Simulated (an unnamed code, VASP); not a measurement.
**Two plane-wave programs on B4Ru**

```
CELL_PARAMETERS angstrom
3.62111 0.00000 0.00000
0.00000 3.62111 0.00000
0.00000 0.00000 3.62111
ATOMIC_POSITIONS crystal
B 0.32808 0.32808 0.32808
B 0.67192 0.67192 0.32808
B 0.32808 0.67192 0.67192
B 0.67192 0.32808 0.67192
Ru 0.00000 0.00000 0.00000
```

Change from the starting cell: species swapped into the SnI4 type (P-43m, No. 215).

Alike in both runs: functional PBE; k mesh 10 × 10 × 10; occupations gaussian, width 0.1 eV; no spin polarisation.

The unnamed code relaxed the structure, and its values are those at the end. VASP's run is a single point on that final structure, the one shown.

```csv
,VASP,unnamed code
version,VASP 6.6.1,unnamed code
potentials or method,"VASP PAW PBE potentials, release 64 (B, Ru_pv)","scalar-relativistic, plane waves, PAW"
plane-wave cutoff (eV),520,420
valence electrons in the cell,26,28
```

```csv
,VASP,unnamed code,unnamed code less VASP
gap on the k mesh at the Fermi level (eV),none,none,-
pressure (GPa),0.1,0.0,-0.04
rms of the force components (eV/Å),0.004,0.002,-0.0020
```

A gap of «none» marks a metal or a gap that the smearing closes. With one functional, cell and mesh, what is left measures potentials, basis and numerics. VASP's potentials hold 26 valence electrons a cell and the unnamed code's 28, so a difference there can come from the potentials and not from the codes.

Time and hardware:

- unnamed code: 52 s of wall time on 1 thread of an Intel Xeon at 2.5 GHz (Skylake/Cascade Lake), started by `dft run input.yaml --threads 1 --pin off --max-ram 2560MiB --backend cpu --events-out ev --progress --plain --runs-dir out`.

Each run was timed once on a host shared with other jobs, which can slow it. The unnamed code's time covers its whole relaxation, of 4 steps. The unnamed code was a development build.
